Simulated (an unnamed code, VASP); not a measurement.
Zr in VASP and in the unnamed code

The input INCAR:

```
SYSTEM = Zr
PREC = Accurate ; ENCUT = 520
EDIFF = 1E-7 ; ISMEAR = -1
SIGMA = 0.1 ; LREAL = .False.
LASPH = .True. ; NELM = 80
ALGO = Normal ; ISIF = 2
LWAVE = .False. ; LCHARG = .False.
GGA = RP ; NBANDS = 19
```

The input KPOINTS:

```
regular mesh
0
Gamma
  13 13 7
  0 0 0
```

File POSCAR:

```
Zr
1.0
   -1.8681242091      2.2754673095      1.6681705286
    2.2754673095     -1.8681242091      1.6681705286
    3.7723433647      3.7723433647     -0.9221208942
Zr
2
Direct
    0.0416033148      0.9583966852      1.0000000000
    0.7083966852      0.2916033148      0.5000000000
```

Input for the unnamed code:

```yaml
crystal:
  lattice:
    - [-1.8681242091, 2.2754673095, 1.6681705286]
    - [2.2754673095, -1.8681242091, 1.6681705286]
    - [3.7723433647, 3.7723433647, -0.9221208942]
  atoms:
    - { symbol: Zr, position: [0.0416033148, 0.9583966852, 1.0] }
    - { symbol: Zr, position: [0.7083966852, 0.2916033148, 0.5] }
hamiltonian:
  xc: rpbe
  pseudopotentials:
    kind: paw
    paw:
      Zr: "pseudopotentials/Zr.paw"
basis:
  ecutwfc: 420
  fft_grid_basis: typed
kpoints:
  mp_grid: { grid: [13, 13, 7], shift: [0, 0, 0] }
magnetization:
  spin_polarized: false
scf:
  occupations: { method: fermi_dirac, width: 0.1 }
  lower_state_search: "off"
output:
  stress: true
```

Alike in both runs: task single point; functional RPBE; k mesh 13 × 13 × 7; occupations fermi-dirac, width 0.1 eV; no spin polarisation.

```csv
,VASP,unnamed code
version,VASP 6.6.1,unnamed code
potentials or method,"VASP PAW PBE potentials, release 64 (Zr_sv)","plane waves (420 eV) with PAW, scalar-relativistic"
plane-wave cutoff (eV),520,420
valence electrons in the cell,24,24
```

|  | VASP | unnamed code | unnamed code less VASP |
| --- | --- | --- | --- |
| pressure (GPa) | -8.3 | -8.3 | +0.02 |
| traceless stress, the component that is largest in VASP (GPa) | -0.20 | -0.20 | +0.002 |

VASP's potentials were made for PBE, not for RPBE. The functional is the same, so the differences come from potentials, cutoffs and numerics.

Cost of the runs:

|  | VASP | unnamed code |
| --- | --- | --- |
| wall time | not given | 3.1 s |
| run on | 1 core | 2 threads |
| processor | Intel Xeon 8259CL | Intel Xeon 6975P-C (Granite Rapids) |
| launch command | `mpirun -np 1 vasp_std > vasp.out` | not recorded |

Each run was timed once on a shared host, so it is rough. A time includes anything else that the run computed. The unnamed code was a development build. These times show the scale of the cost.
